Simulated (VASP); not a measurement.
# MgO in VASP: single point with PBE

Aim: the single point of MgO with PBE.

Everything below comes from runs of VASP 6.6.1. Logs are shortened: lines on timing, memory, paths and dates and some standing lists are left out, and cuts for length are marked.

### Step 1. The cell of the first run

The cell holds a slab with vacuum, 2 atoms: a = 3.273 Å, b = 3.273 Å, c = 24.600 Å, α = 90.00°, β = 90.00°, γ = 120.00°.

### Step 2. Single point, PBE

Contents of INCAR:

```
SYSTEM = MgO
PREC = Accurate
ENCUT = 520
EDIFF = 1E-6
ISMEAR = 0
SIGMA = 0.01
LREAL = .False.
LASPH = .True.
NELM = 120
ALGO = Normal
ISIF = 2
LWAVE = .False.
LCHARG = .True.
LDIPOL = .True.
IDIPOL = 3
DIPOL = 0.5 0.5 0.333
GGA = PE
LELF = .True.
LVHAR = .True.
LVACPOTAV = .True.
NBANDS = 11
GGA_COMPAT = .False.
NELMDL = -8
```

Contents of KPOINTS:

```
Automatic mesh
0
Gamma
  12 12 1
  0 0 0
```

Contents of POSCAR:

```
MgO
1.0
    3.2729104080      0.0000000000      0.0000000000
   -1.6364552040      2.8344235576      0.0000000000
    0.0000000000      0.0000000000     24.6000000000
Mg O
1 1
Direct
    0.3333333333      0.6666666667      0.3333333333
    0.6666666667      0.3333333333      0.3333333333
```

Potentials or basis: VASP PAW PBE potentials, release 64 (Mg, O).

Run with:

```console
cat potpaw_PBE.64/Mg/POTCAR potpaw_PBE.64/O/POTCAR > POTCAR
mpirun -np 1 vasp_std > vasp.out
```

OUTCAR:

```text
SYSTEM = MgO
   PREC = Accurate
   ENCUT = 520
   EDIFF = 1E-6
   ISMEAR = 0
   LREAL = .False.
   LASPH = .True.
   NELM = 120
   ISIF = 2
   GGA = PE
   NELMDL = -8

 ion  position               nearest neighbor table
   1  0.333  0.667  0.333-   2 1.89   2 1.89   2 1.89
   2  0.667  0.333  0.333-   1 1.89   1 1.89   1 1.89

  LATTYP: Found a hexagonal cell.
 ALAT       =     3.2729104080
 C/A-ratio  =     7.5162460726

  Lattice vectors:

 A1 = (   3.2729104080,   0.0000000000,   0.0000000000)
 A2 = (  -1.6364552040,   2.8344235576,   0.0000000000)
 A3 = (   0.0000000000,   0.0000000000,  24.6000000000)

Analysis of symmetry for initial positions (statically):
=====================================================================
 Subroutine PRICEL returns:
 Original cell was already a primitive cell.

 Routine SETGRP: Setting up the symmetry group for a
 hexagonal supercell.

 Subroutine GETGRP returns: Found 12 space group operations
 (whereof  6 operations were pure point group operations)
 out of a pool of 24 trial point group operations.

The static configuration has the point symmetry C_3v.
 The point group associated with its full space group is D_3h.

Analysis of symmetry for dynamics (positions and initial velocities):
=====================================================================
 Subroutine PRICEL returns:
 Original cell was already a primitive cell.

 Routine SETGRP: Setting up the symmetry group for a
 hexagonal supercell.

 Subroutine GETGRP returns: Found 12 space group operations
 (whereof  6 operations were pure point group operations)
 out of a pool of 24 trial point group operations.

The dynamic configuration has the point symmetry C_3v.
 The point group associated with its full space group is D_3h.

 Subroutine INISYM returns: Found 12 space group operations
 (whereof  6 operations are pure point group operations),
 and found     1 'primitive' translations

----------------------------------------------------------------------------------------

                                     Primitive cell

  volume of cell :     228.2096

  direct lattice vectors                    reciprocal lattice vectors
     3.272910408  0.000000000  0.000000000     0.305538458  0.176402711  0.000000000
    -1.636455204  2.834423558  0.000000000     0.000000000  0.352805422  0.000000000
     0.000000000  0.000000000 24.600000000     0.000000000  0.000000000  0.040650407

  length of vectors
     3.272910408  3.272910408 24.600000000     0.352805422  0.352805422  0.040650407

  position of ions in fractional coordinates (direct lattice)
     0.333333333  0.666666667  0.333333333
     0.666666667  0.333333333  0.333333333

  ion indices of the primitive-cell ions
   primitive index   ion index
                 1           1
                 2           2

----------------------------------------------------------------------------------------

 KPOINTS: Automatic mesh

Automatic generation of k-mesh.
 Grid dimensions read from file:
 generate k-points for:   12   12    1

 Generating k-lattice:

  Cartesian coordinates                     Fractional coordinates (reciprocal lattice)
     0.025461538  0.014700226  0.000000000     0.083333333  0.000000000  0.000000000
     0.000000000  0.029400452  0.000000000     0.000000000  0.083333333  0.000000000
     0.000000000  0.000000000  0.040650407     0.000000000  0.000000000  1.000000000

  Length of vectors
     0.029400452  0.029400452  0.040650407

  Shift w.r.t. Gamma in fractional coordinates (k-lattice)
     0.000000000  0.000000000  0.000000000

 Subroutine IBZKPT returns following result:
 ===========================================

 Found     19 irreducible k-points:

 Following reciprocal coordinates:
            Coordinates               Weight
  0.000000  0.000000  0.000000      1.000000
  0.083333 -0.000000  0.000000      6.000000
  0.166667  0.000000  0.000000      6.000000
  0.250000  0.000000  0.000000      6.000000
  0.333333  0.000000  0.000000      6.000000
  0.416667 -0.000000  0.000000      6.000000
[... 11 lines left out ...]
  0.333333  0.250000  0.000000     12.000000
  0.333333  0.333333  0.000000      2.000000
   k-points           NKPTS =     19   k-points in BZ     NKDIM =     19   number of bands    NBANDS=     11
   number of dos      NEDOS =    301   number of ions     NIONS =      2
   total plane-waves  NPLWV = 110592
   dimension x,y,z NGX =    24 NGY =   24 NGZ =  192
   dimension x,y,z NGXF=    48 NGYF=   48 NGZF=  384
   ions per type =               1   1
   NGX,Y,Z   is equivalent  to a cutoff of  12.19, 12.19, 12.98 a.u.
   NGXF,Y,Z  is equivalent  to a cutoff of  24.38, 24.38, 25.95 a.u.
 SYSTEM =  MgO
   PREC   = accura    normal or accurate (medium, high low for compatibility)
   ISTART =      0    job   : 0-new  1-cont  2-samecut
   ICHARG =      2    charge: 1-file 2-atom 10-const
   ISPIN  =      1    spin polarized calculation?
   LNONCOLLINEAR =      F non collinear calculations
   LSORBIT =      F    spin-orbit coupling
   LASPH  =      T    aspherical Exc in radial PAW
   ENCUT  =  520.0 eV  38.22 Ry    6.18 a.u.   6.09  6.09 45.74*2*pi/ulx,y,z
   NELM   =    120;   NELMIN=  2; NELMDL= -8     # of ELM steps
   EDIFF  = 0.1E-05   stopping-criterion for ELM
   LREAL  =      F    real-space projection
   EDIFFG = 0.1E-04   stopping-criterion for IOM
   NSW    =      0    number of steps for IOM
   IBRION =     -1    ionic relax: 0-MD 1-quasi-New 2-CG
   NFREE  =      0    steps in history (QN), initial steepest desc. (CG)
   ISIF   =      2    stress and relaxation
   ISYM   =      2    0-nonsym 1-usesym 2-fastsym
   POTIM  = 0.5000    time-step for ionic-motion
   TEBEG  =    0.0;   TEEND  =   0.0 temperature during run
   PSTRESS=    0.0 pullay stress
   NELECT =       8.0000    total number of electrons
   NUPDOWN=      -1.0000    fix difference up-down
   EMIN   =  10.00;   EMAX   =-10.00  energy-range for DOS
   EFERMI =   0.00;   METHOD = LEGACY
   ISMEAR =     0;   SIGMA  =   0.01  broadening in eV -4-tet -1-fermi 0-gaus
   EFERMI_NEDOS =   21; number of points for ismear=-14 and -15
   IALGO  =     38    algorithm
   IMIX   =      4    mixing-type and parameters
     AMIX     =   0.40;   BMIX     =  1.00
     AMIX_MAG =   1.60;   BMIX_MAG =  1.00
  volume/ion in A,a.u.               =     114.10       770.02
  Fermi-wavevector in a.u.,A,eV,Ry     =   0.535789  1.012494  3.905817  0.287069
  Thomas-Fermi vector in A             =   1.560812
   LORBIT       =      0    0 simple, 1 ext, 2 COOP (PROOUT), +10 PAW based schemes
   GGA     = PE    functional components
   LHFCALC =     F    Hartree Fock is set to
   AEXX    =    0.0000 exact exchange contribution
   IVDW    =     0    specifies the selected vdW correction
   LEPSILON=     F    determine dielectric tensor
   LRPA    =     F    only Hartree local field effects (RPA)
 non-spin polarized calculation
 Gauss-broadening in eV      SIGMA  =   0.01
  energy-cutoff  :      520.00
  volume of cell :      228.21
 maximum number of plane-waves:      6240
   NGX = 13   NGY = 13   NGZ = 91

 dipolmoment           0.000000      0.000000     -0.000001 electrons x Angstroem

 number of electron       8.0000007 magnetization

 dipolmoment           0.000000      0.000000      0.000002 electrons x Angstroem

 Free energy of the ion-electron system (eV)
  ---------------------------------------------------
  ext. energy  EPLUGINS =         0.00000000
  ---------------------------------------------------
  free energy    TOTEN  =       -10.97637626 eV

  energy without entropy =      -10.97637626  energy(sigma->0) =      -10.97637626

 E-fermi :  -4.7861     XC(G=0):  -1.5352

 val. band max:       -4.8826951996   @ k =   0.3333   0.3333   0.0000
 cond. band min:      -1.4477794816   @ k =   0.0000   0.0000   0.0000
 fundamental gap:      3.4349157180
 Fermi energy:        -4.7860780434

 k-point     1 :       0.0000    0.0000    0.0000
  band No.  band energies     occupation
      1     -20.2515      2.00000
      2      -5.8595      2.00000
      3      -5.1939      2.00000
      4      -5.1939      2.00000
      5      -1.4478      0.00000
      6       0.1641      0.00000
      7       0.6837      0.00000
      8       1.1641      0.00000
      9       1.2140      0.00000
     10       2.3246      0.00000
     11       2.3898      0.00000

 k-point     2 :       0.0833   -0.0000    0.0000
  band No.  band energies     occupation
      1     -20.2240      2.00000
      2      -5.8079      2.00000
      3      -5.3872      2.00000
      4      -5.2096      2.00000
      5      -1.2346      0.00000
      6       0.2679      0.00000
      7       0.8167      0.00000
      8       1.2853      0.00000
      9       1.3568      0.00000
     10       2.4358      0.00000
     11       2.5345      0.00000

 k-point     3 :       0.1667    0.0000    0.0000
  band No.  band energies     occupation
      1     -20.1481      2.00000
      2      -5.8436      2.00000
      3      -5.6627      2.00000
      4      -5.2519      2.00000
      5      -0.6865      0.00000
      6       0.5728      0.00000
      7       1.2132      0.00000
      8       1.6489      0.00000
      9       1.7758      0.00000
     10       2.7687      0.00000
     11       2.9583      0.00000
[... 197 lines left out ...]
 k-point    18 :       0.3333    0.2500    0.0000
  band No.  band energies     occupation
      1     -19.7831      2.00000
      2      -6.8100      2.00000
      3      -6.1398      2.00000
      4      -4.9136      2.00000
      5       3.3433      0.00000
      6       3.5023      0.00000
      7       4.5427      0.00000
      8       5.0493      0.00000
      9       5.4791      0.00000
     10       5.7228      0.00000
     11       5.8846      0.00000

 k-point    19 :       0.3333    0.3333    0.0000
  band No.  band energies     occupation
      1     -19.7686      2.00000
      2      -6.5706      2.00000
      3      -6.4645      2.00000
      4      -4.8827      2.00000
      5       3.8815      0.00000
      6       4.2630      0.00000
      7       4.3920      0.00000
      8       4.6482      0.00000
      9       5.6338      0.00000
     10       6.2961      0.00000
     11       6.8531      0.00000

------------------------ aborting loop because EDIFF is reached ----------------------------------------

  FORCE on cell =-STRESS in cart. coord.  units (eV):
  Direction    XX          YY          ZZ          XY          YZ          ZX
  --------------------------------------------------------------------------------------
  -------------------------------------------------------------------------------------
  Total        0.6366979      0.6366979     -0.0220244      0.0000000      0.0000000     -0.0000000
  in kB        4.4700255      4.4700255     -0.1546255      0.0000000      0.0000000     -0.0000000
  external PRESSURE =       2.9284752 kB  Pullay stress =       0.0000000 kB

 VOLUME and BASIS-vectors are now :
 -----------------------------------------------------------------------------
  energy-cutoff  :      520.00
  volume of cell :      228.21
      direct lattice vectors                 reciprocal lattice vectors
     3.272910408  0.000000000  0.000000000     0.305538458  0.176402711  0.000000000
    -1.636455204  2.834423558  0.000000000     0.000000000  0.352805422  0.000000000
     0.000000000  0.000000000 24.600000000     0.000000000  0.000000000  0.040650407

 POSITION                                       TOTAL-FORCE (eV/Angst)
 -----------------------------------------------------------------------------------
     -0.00000      1.88962      8.20000        -0.000000      0.000000     -0.000000
      1.63646      0.94481      8.20000         0.000000     -0.000000      0.000000
 -----------------------------------------------------------------------------------
    total drift:                               -0.000000      0.000000      0.000015

  FREE ENERGIE OF THE ION-ELECTRON SYSTEM (eV)
  ---------------------------------------------------
  free  energy   TOTEN  =       -10.9763762569 eV

  energy  without entropy=      -10.9763762569  energy(sigma->0) =      -10.97637626

 vacuum level on the upper side and lower side of the slab         0.677         0.677
```

Run time: 56 s. Hardware: 1 thread of Intel Xeon 8481C, shared host; peak memory 0.31 GiB.

Results:

```
Free energy            : -10.9764 eV
Band gap on the k mesh : 3.43 eV (least direct gap 3.75 eV)
```

Levels at points of the mesh, in eV from the valence-band top:
```csv
k point,band 2,band 3,band 4,band 5,band 6,band 7
"(0.00, 0.00, 0.00)",-0.98,-0.31,-0.31,3.43,5.05,5.57
"(0.50, 0.00, 0.00)",-2.33,-0.54,-0.11,7.62,7.90,8.42
```
